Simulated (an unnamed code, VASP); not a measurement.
**PtSe2: VASP beside the unnamed code**

POSCAR

```
PtSe2
1.0
    3.7240000000      0.0000000000      0.0000000000
   -1.8620000000      3.2250786037      0.0000000000
    0.0000000000      0.0000000000      5.0620000000
Pt Se
1 2
Direct
   -0.0200000000     -0.0100000000      0.0075000000
    0.3533333333      0.6766666667      0.2425000000
    0.6666666667      0.3333333333      0.7500000000
```

Contents of INCAR.step1:

```
SYSTEM = PtSe2
  ALGO = Normal
  EDIFF = 1E-4
  ENCUT = 520
  GGA = PE
  ISMEAR = -5
  LASPH = .TRUE.
  LCHARG = .FALSE.
  LREAL = .FALSE.
  LWAVE = .TRUE.
  NBANDS = 18
  NELM = 60
  PREC = Accurate
  SIGMA = 0.1
```

The input INCAR.step2:

```
SYSTEM = PtSe2
  ALGO = Normal
  EDIFF = 1E-8
  ENCUT = 520
  ISIF = 2
  ISMEAR = -5
  ISTART = 1
  LASPH = .TRUE.
  LCHARG = .FALSE.
  LEFG = .TRUE.
  LMIXTAU = .TRUE.
  LREAL = .FALSE.
  LWAVE = .FALSE.
  METAGGA = R2SCAN
  NBANDS = 18
  NELM = 60
  PREC = Accurate
  SIGMA = 0.1
```

The input KPOINTS:

```
k-points
0
G
  9 9 6
  0 0 0
```

Input for the unnamed code:

```yaml
crystal:
  lattice:
    - [3.724, 0.0, 0.0]
    - [-1.862, 3.2250786037, 0.0]
    - [0.0, 0.0, 5.062]
  atoms:
    - { symbol: Pt, position: [-0.02, -0.01, 0.0075] }
    - { symbol: Se, position: [0.3533333333, 0.6766666667, 0.2425] }
    - { symbol: Se, position: [0.6666666667, 0.3333333333, 0.75] }
kpoints:
  mp_grid: { grid: [9, 9, 6] }
scf:
  occupations: { method: tetrahedron }
hamiltonian:
  xc: r2scan
  pseudopotentials: { kind: paw }
output:
  forces: true
  stress: true
  eigenvalues: true
  efg: { contact_densities: true }
  populations: true
  write_density: true
  write_potential: true
  elf: true
  volumetric_format: npy
basis:
  xc_grid: 2
```

Alike in both runs: task electric field gradients; functional r2SCAN; k mesh 9 × 9 × 6; occupations tetrahedron; no spin polarisation.

|  | VASP | unnamed code |
| --- | --- | --- |
| version | VASP 6.6.1 | unnamed code |
| potentials or method | VASP PAW PBE potentials, release 64 (Pt, Se) | PAW with the unnamed code's default frozen-core files, scalar-relativistic |
| plane-wave cutoff (eV) | 520 | 500 |
| valence electrons in the cell | 22 | 50 |

```csv
,VASP,unnamed code,unnamed code less VASP
gap on the k mesh at the Fermi level (eV),none,none,-
pressure (GPa),7.2,7.1,-0.11
"traceless stress, the component that is largest in VASP (GPa)",-2.71,-2.71,+0.004
rms of the force components (eV/Å),0.994,0.987,-0.0064
```

VASP's potentials were made for PBE, not for r2SCAN. Atom by atom the forces differ by 0.009 eV/Å (rms over components). A gap of «none» marks a metal or a gap that the smearing closes. With one functional, cell and mesh, what is left measures potentials, basis and numerics. VASP's potentials hold 22 valence electrons a cell and the unnamed code's 50, so a difference there can come from the potentials and not from the codes. The unnamed code's warnings: band table not solved further, tetrahedron derivatives may miss energy slope.

Spin-orbit coupling is off throughout.

Run times:

- unnamed code: 24 s of wall time on 1 thread of an Intel Xeon 6975P-C (Granite Rapids), started by `dft run input.yaml --threads 1 --pin off --max-ram 3072MiB --backend cpu --events-out ev --progress --plain --runs-dir out`.

Each time is that of a single run on a shared host, so it is rough. A time includes anything else that the run computed. The unnamed code was a development build.
